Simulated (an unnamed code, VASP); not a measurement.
## Hg in VASP and in the unnamed code

```
CELL_PARAMETERS angstrom
4.74478 0.00000 0.00000
0.00000 4.74478 0.00000
0.00000 0.00000 4.74478
ATOMIC_POSITIONS crystal
Hg 0.50000 0.00000 0.00000
Hg 0.00000 0.50000 0.00000
Hg 0.00000 0.00000 0.50000
```

Alike in both runs: task relaxation of cell and atoms; functional PBE; k mesh 10 × 10 × 10; occupations gaussian, width 0.1 eV; no spin polarisation.

```csv
,VASP,unnamed code
version,VASP 6.6.1,unnamed code
potentials or method,"VASP PAW PBE potentials, release 64 (Hg_sv_GW)","scalar-relativistic, plane waves, PAW"
plane-wave cutoff (eV),550,420
valence electrons in the cell,60,60
```

VASP gave:

- gap on the k mesh at the Fermi level, each at its own relaxed structure (eV): none
- relaxed volume (Å³/atom): 34.97
- relaxed length of the cell vector where the two differ most in proportion (Å): 4.716

Task: Which values does the unnamed code return?

Result: gap on the k mesh at the Fermi level, each at its own relaxed structure (eV): none; relaxed volume (Å³/atom): 35.61; relaxed length of the cell vector where the two differ most in proportion (Å): 4.745.

A gap of «none» marks a metal or a gap that the smearing closes.

Spin-orbit coupling is off throughout.

Run times:

|  | VASP | unnamed code |
| --- | --- | --- |
| wall time | not given | 15 s |
| run on | 1 core | 1 thread |
| processor | Intel Xeon 6975P-C (Granite Rapids) | Intel Xeon Platinum 8488C (Sapphire Rapids) |
| launch command | `mpirun -np 1 vasp_std > vasp.out` | `dft run input.yaml --threads 1 --pin off --max-ram 3072MiB --backend cpu --events-out ev --progress --plain --runs-dir out` |

Each run was timed once on a shared host, so it is rough. The unnamed code's time covers its whole relaxation, of 2 steps. The unnamed code was a development build. These times show the scale of the cost.
